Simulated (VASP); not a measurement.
# BaBr (F-43m) in VASP: further runs

Runs on BaBr. Level: PBE. Tasks: single point, relaxation of cell and atoms.

All numbers are computed with VASP 6.6.1; they aren't measurements. Logs are shortened: lines on timing, memory, paths and dates and some standing lists are left out, and cuts for length are marked.

### Step 1. The cell of the first run

Symmetry: F-43m, No. 216, cubic system. The conventional cell has a = 7.106 Å, b = 7.106 Å, c = 7.106 Å, α = 90.00°, β = 90.00°, γ = 90.00°. Ba (site symmetry -43m) has 4 Br at 3.08 Å within 4.0 Å. Br (site symmetry -43m) has 4 Ba at 3.08 Å within 4.0 Å.

The cell was generated, and may not be a known phase.

### Step 2. Single point, PBE

INCAR reads:

```
ALGO = Normal
EDIFF = 1E-6
ENCUT = 500
GGA = PE
GGA_COMPAT = F
ISIF = 2
ISMEAR = 0
LASPH = T
LCHARG = F
LREAL = F
LWAVE = F
NBANDS = 16
NELM = 120
PREC = Accurate
SIGMA = 0.1
```

KPOINTS reads:

```
k-points
0
Gamma
  4 4 4
```

POSCAR reads:

```
BaBr
1.0
    0.0000000000      3.5528996900      3.5528996900
    3.5528996900      0.0000000000      3.5528996900
    3.5528996900      3.5528996900      0.0000000000
Ba Br
1 1
Direct
    0.7500000000      0.7500000000      0.7500000000
    0.0000000000      0.0000000000      0.0000000000
```

Potentials or basis: VASP PAW PBE potentials, release 64 (Ba_sv, Br).

Command:

```sh
cat potpaw_PBE.64/Ba_sv/POTCAR potpaw_PBE.64/Br/POTCAR > POTCAR
mpirun -np 1 vasp_std > vasp.out
```

OUTCAR:

```text
EDIFF = 1E-6
   ENCUT = 500
   GGA = PE
   ISIF = 2
   ISMEAR = 0
   LASPH = T
   LREAL = F
   NELM = 120
   PREC = Accurate

 ion  position               nearest neighbor table
   1  0.750  0.750  0.750-   2 3.08   2 3.08   2 3.08   2 3.08
   2  0.000  0.000  0.000-   1 3.08   1 3.08   1 3.08   1 3.08

  LATTYP: Found a face centered cubic cell.
 ALAT       =     7.1057993800

  Lattice vectors:

 A1 = (   0.0000000000,   3.5528996900,   3.5528996900)
 A2 = (   3.5528996900,   0.0000000000,   3.5528996900)
 A3 = (   3.5528996900,   3.5528996900,   0.0000000000)

Analysis of symmetry for initial positions (statically):
=====================================================================
 Subroutine PRICEL returns:
 Original cell was already a primitive cell.

 Routine SETGRP: Setting up the symmetry group for a
 face centered cubic supercell.

 Subroutine GETGRP returns: Found 24 space group operations
 (whereof 24 operations were pure point group operations)
 out of a pool of 48 trial point group operations.

The static configuration has the point symmetry T_d .

Analysis of symmetry for dynamics (positions and initial velocities):
=====================================================================
 Subroutine PRICEL returns:
 Original cell was already a primitive cell.

 Routine SETGRP: Setting up the symmetry group for a
 face centered cubic supercell.

 Subroutine GETGRP returns: Found 24 space group operations
 (whereof 24 operations were pure point group operations)
 out of a pool of 48 trial point group operations.

The dynamic configuration has the point symmetry T_d .

 Subroutine INISYM returns: Found 24 space group operations
 (whereof 24 operations are pure point group operations),
 and found     1 'primitive' translations

----------------------------------------------------------------------------------------

                                     Primitive cell

  volume of cell :      89.6972

  direct lattice vectors                    reciprocal lattice vectors
     0.000000000  3.552899690  3.552899690    -0.140730120  0.140730120  0.140730120
     3.552899690  0.000000000  3.552899690     0.140730120 -0.140730120  0.140730120
     3.552899690  3.552899690  0.000000000     0.140730120  0.140730120 -0.140730120

  length of vectors
     5.024558927  5.024558927  5.024558927     0.243751718  0.243751718  0.243751718

  position of ions in fractional coordinates (direct lattice)
     0.750000000  0.750000000  0.750000000
     0.000000000  0.000000000  0.000000000

  ion indices of the primitive-cell ions
   primitive index   ion index
                 1           1
                 2           2

----------------------------------------------------------------------------------------

 KPOINTS: k-points

Automatic generation of k-mesh.
 Grid dimensions read from file:
 generate k-points for:    4    4    4

 Generating k-lattice:

  Cartesian coordinates                     Fractional coordinates (reciprocal lattice)
    -0.035182530  0.035182530  0.035182530     0.250000000  0.000000000  0.000000000
     0.035182530 -0.035182530  0.035182530     0.000000000  0.250000000  0.000000000
     0.035182530  0.035182530 -0.035182530     0.000000000  0.000000000  0.250000000

  Length of vectors
     0.060937930  0.060937930  0.060937930

  Shift w.r.t. Gamma in fractional coordinates (k-lattice)
     0.000000000  0.000000000  0.000000000

 Subroutine IBZKPT returns following result:
 ===========================================

 Found      8 irreducible k-points:

 Following reciprocal coordinates:
            Coordinates               Weight
  0.000000  0.000000  0.000000      1.000000
  0.250000  0.000000  0.000000      8.000000
  0.500000  0.000000  0.000000      4.000000
  0.250000  0.250000  0.000000      6.000000
  0.500000  0.250000  0.000000     24.000000
 -0.250000  0.250000  0.000000     12.000000
  0.500000  0.500000  0.000000      3.000000
 -0.250000  0.500000  0.250000      6.000000
   k-points           NKPTS =      8   k-points in BZ     NKDIM =      8   number of bands    NBANDS=     16
   number of dos      NEDOS =    301   number of ions     NIONS =      2
   total plane-waves  NPLWV =  64000
   dimension x,y,z NGX =    40 NGY =   40 NGZ =   40
   dimension x,y,z NGXF=    80 NGYF=   80 NGZF=   80
   ions per type =               1   1
   NGX,Y,Z   is equivalent  to a cutoff of  13.23, 13.23, 13.23 a.u.
   NGXF,Y,Z  is equivalent  to a cutoff of  26.47, 26.47, 26.47 a.u.
 SYSTEM =  unknown system
   PREC   = accura    normal or accurate (medium, high low for compatibility)
   ISTART =      0    job   : 0-new  1-cont  2-samecut
   ICHARG =      2    charge: 1-file 2-atom 10-const
   ISPIN  =      1    spin polarized calculation?
   LNONCOLLINEAR =      F non collinear calculations
   LSORBIT =      F    spin-orbit coupling
   LASPH  =      T    aspherical Exc in radial PAW
   ENCUT  =  500.0 eV  36.75 Ry    6.06 a.u.   9.16  9.16  9.16*2*pi/ulx,y,z
   NELM   =    120;   NELMIN=  2; NELMDL= -5     # of ELM steps
   EDIFF  = 0.1E-05   stopping-criterion for ELM
   LREAL  =      F    real-space projection
   EDIFFG = 0.1E-04   stopping-criterion for IOM
   NSW    =      0    number of steps for IOM
   IBRION =     -1    ionic relax: 0-MD 1-quasi-New 2-CG
   NFREE  =      0    steps in history (QN), initial steepest desc. (CG)
   ISIF   =      2    stress and relaxation
   ISYM   =      2    0-nonsym 1-usesym 2-fastsym
   POTIM  = 0.5000    time-step for ionic-motion
   TEBEG  =    0.0;   TEEND  =   0.0 temperature during run
   PSTRESS=    0.0 pullay stress
   NELECT =      17.0000    total number of electrons
   NUPDOWN=      -1.0000    fix difference up-down
   EMIN   =  10.00;   EMAX   =-10.00  energy-range for DOS
   EFERMI =   0.00;   METHOD = LEGACY
   ISMEAR =     0;   SIGMA  =   0.10  broadening in eV -4-tet -1-fermi 0-gaus
   EFERMI_NEDOS =   21; number of points for ismear=-14 and -15
   IALGO  =     38    algorithm
   IMIX   =      4    mixing-type and parameters
     AMIX     =   0.40;   BMIX     =  1.00
     AMIX_MAG =   1.60;   BMIX_MAG =  1.00
  volume/ion in A,a.u.               =      44.85       302.65
  Fermi-wavevector in a.u.,A,eV,Ry     =   0.940369  1.777039 12.031542  0.884293
  Thomas-Fermi vector in A             =   2.067774
   LORBIT       =      0    0 simple, 1 ext, 2 COOP (PROOUT), +10 PAW based schemes
   GGA     = PE    functional components
   LHFCALC =     F    Hartree Fock is set to
   AEXX    =    0.0000 exact exchange contribution
   IVDW    =     0    specifies the selected vdW correction
   LEPSILON=     F    determine dielectric tensor
   LRPA    =     F    only Hartree local field effects (RPA)
 non-spin polarized calculation
 Gauss-broadening in eV      SIGMA  =   0.10
  energy-cutoff  :      500.00
  volume of cell :       89.70
 maximum number of plane-waves:      2284
 NGX is ok and might be reduce to    40

 number of electron      17.0000002 magnetization

 Free energy of the ion-electron system (eV)
  ---------------------------------------------------
  ext. energy  EPLUGINS =         0.00000000
  ---------------------------------------------------
  free energy    TOTEN  =        -6.11156728 eV

  energy without entropy =       -6.08626377  energy(sigma->0) =       -6.09891553

 E-fermi :   3.0688     XC(G=0):  -7.5889

 val. band max:        3.0638581872   @ k =   0.5000   0.2500   0.0000
 cond. band min:       3.1237390995   @ k =   0.2500   0.2500   0.0000
 fundamental gap:      0.0598809123
 Fermi energy:         3.0688353396

 k-point     1 :       0.0000    0.0000    0.0000
  band No.  band energies     occupation
      1     -26.3069      2.00000
      2     -14.4150      2.00000
      3     -11.5295      2.00000
      4     -11.5295      2.00000
      5     -11.5295      2.00000
      6      -2.8089      2.00000
[... 8 lines left out ...]
     15       9.2281      0.00000
     16       9.2281      0.00000

 k-point     2 :       0.2500    0.0000    0.0000
  band No.  band energies     occupation
      1     -26.2978      2.00000
      2     -14.5668      2.00000
      3     -11.5532      2.00000
      4     -11.5532      2.00000
      5     -11.3937      2.00000
      6      -2.8122      2.00000
[... 8 lines left out ...]
     15       7.0656      0.00000
     16       9.3579      0.00000

 k-point     3 :       0.5000    0.0000    0.0000
  band No.  band energies     occupation
      1     -26.2887      2.00000
      2     -14.7038      2.00000
      3     -11.5766      2.00000
      4     -11.5766      2.00000
      5     -11.2799      2.00000
      6      -2.6963      2.00000
[... 8 lines left out ...]
     15       7.7359      0.00000
     16       9.7440      0.00000

 k-point     4 :       0.2500    0.2500    0.0000
  band No.  band energies     occupation
      1     -26.2948      2.00000
      2     -14.6123      2.00000
      3     -11.5873      2.00000
      4     -11.5873      2.00000
      5     -11.2985      2.00000
      6      -2.9994      2.00000
[... 8 lines left out ...]
     15       8.3791      0.00000
     16       8.6260      0.00000

 k-point     5 :       0.5000    0.2500    0.0000
  band No.  band energies     occupation
      1     -26.2857      2.00000
      2     -14.7418      2.00000
      3     -11.6614      2.00000
      4     -11.6105      2.00000
      5     -11.1375      2.00000
      6      -2.8864      2.00000
[... 8 lines left out ...]
     15       8.0046      0.00000
     16       9.3542      0.00000

 k-point     6 :      -0.2500    0.2500    0.0000
  band No.  band energies     occupation
      1     -26.2888      2.00000
      2     -14.7001      2.00000
      3     -11.6607      2.00000
      4     -11.5769      2.00000
      5     -11.1929      2.00000
      6      -2.7663      2.00000
[... 8 lines left out ...]
     15       7.6281      0.00000
     16       8.7760      0.00000

 k-point     7 :       0.5000    0.5000    0.0000
  band No.  band energies     occupation
      1     -26.2827      2.00000
      2     -14.7831      2.00000
      3     -11.6438      2.00000
      4     -11.6438      2.00000
      5     -11.1001      2.00000
      6      -3.0821      2.00000
[... 8 lines left out ...]
     15       7.9324      0.00000
     16       9.5163      0.00000

 k-point     8 :      -0.2500    0.5000    0.2500
  band No.  band energies     occupation
      1     -26.2827      2.00000
      2     -14.7805      2.00000
      3     -11.6870      2.00000
      4     -11.6463      2.00000
      5     -11.0566      2.00000
      6      -2.7957      2.00000
[... 8 lines left out ...]
     15       7.7992      0.00000
     16       8.8435      0.00000

------------------------ aborting loop because EDIFF is reached ----------------------------------------

  FORCE on cell =-STRESS in cart. coord.  units (eV):
  Direction    XX          YY          ZZ          XY          YZ          ZX
  --------------------------------------------------------------------------------------
  -------------------------------------------------------------------------------------
  Total        2.4914499      2.4914499      2.4914499     -0.0000000     -0.0000000      0.0000000
  in kB       44.5024478     44.5024478     44.5024478     -0.0000000     -0.0000000      0.0000000
  external PRESSURE =      44.5024478 kB  Pullay stress =       0.0000000 kB

 VOLUME and BASIS-vectors are now :
 -----------------------------------------------------------------------------
  energy-cutoff  :      500.00
  volume of cell :       89.70
      direct lattice vectors                 reciprocal lattice vectors
     0.000000000  3.552899690  3.552899690    -0.140730120  0.140730120  0.140730120
     3.552899690  0.000000000  3.552899690     0.140730120 -0.140730120  0.140730120
     3.552899690  3.552899690  0.000000000     0.140730120  0.140730120 -0.140730120

 POSITION                                       TOTAL-FORCE (eV/Angst)
 -----------------------------------------------------------------------------------
      5.32935      5.32935      5.32935        -0.000000     -0.000000      0.000000
      0.00000      0.00000      0.00000         0.000000      0.000000     -0.000000
 -----------------------------------------------------------------------------------
    total drift:                               -0.000000     -0.000000     -0.000000

  FREE ENERGIE OF THE ION-ELECTRON SYSTEM (eV)
  ---------------------------------------------------
  free  energy   TOTEN  =        -6.1115672812 eV

  energy  without entropy=       -6.0862637693  energy(sigma->0) =       -6.09891553
```

It took 21 s on 1 thread of Intel Xeon 8481C, shared host; peak memory 0.23 GiB.

What came out:

* Free energy: -6.1116 eV
* Pressure: 4.5 GPa
* Band gap on the k mesh: zero (an odd number of electrons rules out a gap without spin polarisation)

Caveat: the k points lie up to 0.38 Å⁻¹ apart, too coarse for converged energies and pressures of a metal; spin-orbit coupling is left out, which moves the levels of the heavy elements; an odd number of electrons without spin polarisation forces a metal; a magnetic or distorted state may lie lower.

(Continued in part 2 of 2.)

The gap in the log of VASP goes by the Fermi energy; the results here count the filled bands.